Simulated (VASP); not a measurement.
# Hf4Si4HO16 (a cell with a defect): single point with PBE

System: Hf4Si4HO16 (a cell with a defect).

```
Hf Si O H
1.0
     6.64653    0.00000    0.00000
     0.00000    6.64653    0.00000
     0.00000    0.00000    6.01473
Hf Si O H
4 4 16 1
Direct
  0.99554 0.99567 0.98891
  0.49911 0.50606 0.49726
  0.00406 0.51516 0.24412
  0.49852 0.99845 0.74705
  0.00083 0.49572 0.74597
  0.49651 0.99900 0.24342
  0.99607 0.99161 0.50278
  0.50002 0.49818 0.99559
  0.00944 0.82001 0.31397
  0.50649 0.31097 0.81997
  0.18409 0.48319 0.56442
  0.68136 0.98470 0.06542
  0.30052 0.02090 0.08467
  0.81033 0.51605 0.57671
  0.93473 0.19114 0.34017
  0.48088 0.68871 0.82501
  0.31379 0.48463 0.17355
  0.81308 0.97525 0.67743
  0.02139 0.68701 0.91629
  0.54470 0.18879 0.41222
  0.99240 0.30922 0.92273
  0.48640 0.81464 0.42080
  0.19087 0.02108 0.65581
  0.69207 0.51122 0.16496
  0.78082 0.20385 0.36053
```

```
Program             : VASP 6.6.1
Task                : single point
Functional          : PBE
Potentials or basis : VASP PAW PBE potentials, release 64 (Hf_pv, Si, O, H)
Cutoff              : 520 eV
k mesh              : 1 × 1 × 1
Occupations         : fermi-dirac, width 0.01 eV
Spin                : no spin polarisation
```

```json
{
 "Largest force": "0.212 eV/Å"
}
```

Forces in eV/Å, atoms in the order of the input:
```
Hf   0.003 -0.034 -0.018
Hf  -0.011  0.026  0.004
Hf   0.020  0.072 -0.009
Hf   0.009 -0.018  0.004
Si   0.002  0.006  0.015
Si  -0.011  0.004  0.000
Si   0.024  0.012 -0.020
Si   0.000 -0.001 -0.001
O    0.001 -0.159 -0.140
O   -0.003 -0.137 -0.116
O    0.131  0.017 -0.125
O    0.123  0.008 -0.130
O   -0.151 -0.013 -0.105
O   -0.150 -0.006 -0.113
O    0.078  0.072 -0.064
O    0.010  0.140 -0.121
O   -0.138  0.020  0.121
O   -0.132  0.018  0.143
O   -0.017  0.135  0.127
O   -0.020  0.124  0.094
O    0.001 -0.139  0.103
O    0.005 -0.149  0.126
O    0.163 -0.012  0.116
O    0.142  0.004  0.111
H   -0.082  0.012 -0.002
```

Levels at points of the mesh, in eV from the Fermi level:
```tsv
k point	band 72	band 73	band 74	band 75	band 76	band 77	band 78	band 79	band 80	band 81
(0.00, 0.00, 0.00)	-0.83	-0.80	-0.77	-0.71	-0.26	5.11	5.30	5.45	5.53	5.58
```

Wall time 66 s on 1 thread of Intel(R) Xeon(R) Processor (Emerald Rapids), on a shared host, peak memory 0.33 GiB.

Caveat: the k points lie up to 1.04 Å⁻¹ apart, too coarse for converged energies, forces and pressures; the cell carries a net charge on a neutralising background, which shifts energy and pressure; the cell is charged against a uniform background, so pressure and absolute levels hang on convention; spin-orbit coupling is left out, which moves the levels of the heavy elements.
